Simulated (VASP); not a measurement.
A run of VASP 6.6.1 is set up as follows.

Contents of INCAR:

```
SYSTEM = HF
PREC = Accurate
ENCUT = 520
EDIFF = 1E-6
ISMEAR = -1
SIGMA = 0.02
LREAL = Auto
LASPH = .TRUE.
NELM = 100
ALGO = Normal
ISIF = 2
LWAVE = .FALSE.
LCHARG = .FALSE.
GGA = PE
NBANDS = 46
```

File KPOINTS:

```
regular mesh
0
G
  1 1 1
  0 0 0
```

File POSCAR:

```
HF
1.0
    6.4792240000      0.0000000000      0.0000000000
    0.0000000000      6.4792240000      0.0000000000
    0.0000000000      0.0000000000      6.4792240000
F H
8 8
Direct
    0.0152641736      0.2616362700      0.2004406701
    0.8192493422      0.5901323986      0.3262427723
    0.7020902503      1.0768264842      0.9590654683
    0.3323083135      0.7399034205      1.0774129741
    0.2142231848      0.8462124477      0.3939360639
    0.8450703356      0.8373224942      0.6550784477
    1.0872907002      0.2959768022      0.6331776768
    0.2928900128      0.9717830407      0.7474969225
    0.1014782017      0.2058888534      0.3147444817
    0.9043058243      0.4672781802      0.2908681657
    0.7382365543      0.9454990289      0.8886558020
    0.2835061730      0.7940148388      0.9420263908
    0.2387785945      0.8058063743      0.2620838545
    0.9026698259      0.7258122269      0.5819832745
    1.1522830512      0.1811945381      0.6991423664
    0.2839537574      0.8815098845      0.6093167947
```

Potentials or basis: VASP PAW PBE potentials, release 64 (F, H).

The run is started by

```sh
$ cat potpaw_PBE.64/F/POTCAR potpaw_PBE.64/H/POTCAR > POTCAR
$ mpirun -np 1 vasp_gam > vasp.out
```

(1) Estimate the pressure.

(2) Predict the largest force.

Answers

(1) -1.1 GPa.

(2) 4.940 eV/Å.

Caveat: the k points lie up to 0.97 Å⁻¹ apart, too coarse for converged energies, forces and pressures.

The PBE single point behind this (16 atoms in its input) took 32 s (wall time) on one MPI rank of Intel Xeon Platinum 8375C (Ice Lake). The host was shared with other jobs.
